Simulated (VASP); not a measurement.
Here is a VASP 6.6.1 calculation.

The input INCAR:

```
  PREC = Accurate
  ENCUT = 520
  EDIFF = 1E-7
  ISMEAR = 0
  SIGMA = 0.05
  LREAL = F
  LASPH = T
  NELM = 150
  ALGO = Normal
  ISIF = 2
  LWAVE = F
  LCHARG = F
  ISPIN = 2
  MAGMOM = 0 0 0 0 0 0 3
  LORBIT = 11
  LMAXMIX = 4
  LDIPOL = T
  IDIPOL = 3
  DIPOL = 0.5 0.5 0.485
  GGA = PS
  IBRION = 2
  NSW = 90
  EDIFFG = -0.03
  KPAR = 4
```

The input KPOINTS:

```
Automatic mesh
0
Gamma
  9 9 1
```

POSCAR

```
CoSi6
1.0
    3.8417168264      0.0000000000      0.0000000000
   -1.9208584132      3.3270243658      0.0000000000
    0.0000000000      0.0000000000     26.0576844708
Si Co
6 1
Selective dynamics
Direct
    0.3333333333      0.6666666667      0.3261993601  F F F
    0.0000000000      0.0000000000      0.3562936366  F F F
    0.0000000000      0.0000000000      0.4465764664  F F F
    0.6666666667      0.3333333333      0.4759187092  T T T
    0.6666666667      0.3333333333      0.5684833002  T T T
    0.3333333333      0.6666666667      0.5943515514  T T T
    0.0000000000      0.0000000000      0.6265877234  T T T
```

Potentials or basis: VASP PAW PBE potentials, release 64 (Si, Co).

Command:

```bash
$ cat potpaw_PBE.64/Si/POTCAR potpaw_PBE.64/Co/POTCAR > POTCAR
$ mpirun -np 4 vasp_std > vasp.out
```

Question: What does it give for the site moments?

Answer: Si -0.17, -0.01, -0.03, +0.01, +0.00, +0.02; Co +0.14 μB.

Question: What does it give for the net moment?

Answer: -0.34 μB per cell.

Question: Predict the energy gained by relaxing.

Answer: 217.0 meV/atom.

Final structure:
```yaml
crystal:
  lattice:
    - [3.84172, 0.00000, 0.00000]
    - [-1.92086, 3.32702, 0.00000]
    - [0.00000, 0.00000, 26.05768]
  atoms:
    - { symbol: Si, position: [0.33333, 0.66667, 0.32620] }
    - { symbol: Si, position: [0.00000, 0.00000, 0.35629] }
    - { symbol: Si, position: [0.00000, 0.00000, 0.44658] }
    - { symbol: Si, position: [0.66667, 0.33333, 0.47586] }
    - { symbol: Si, position: [0.66667, 0.33333, 0.56763] }
    - { symbol: Si, position: [0.33333, 0.66667, 0.61193] }
    - { symbol: Co, position: [0.00000, 0.00000, 0.59546] }
```

Cost: the PBEsol relaxation behind this (7 atoms in its input) took 27 min (wall time) on 4 MPI ranks of Intel Xeon 6975P-C (Granite Rapids). The host was shared with other jobs.
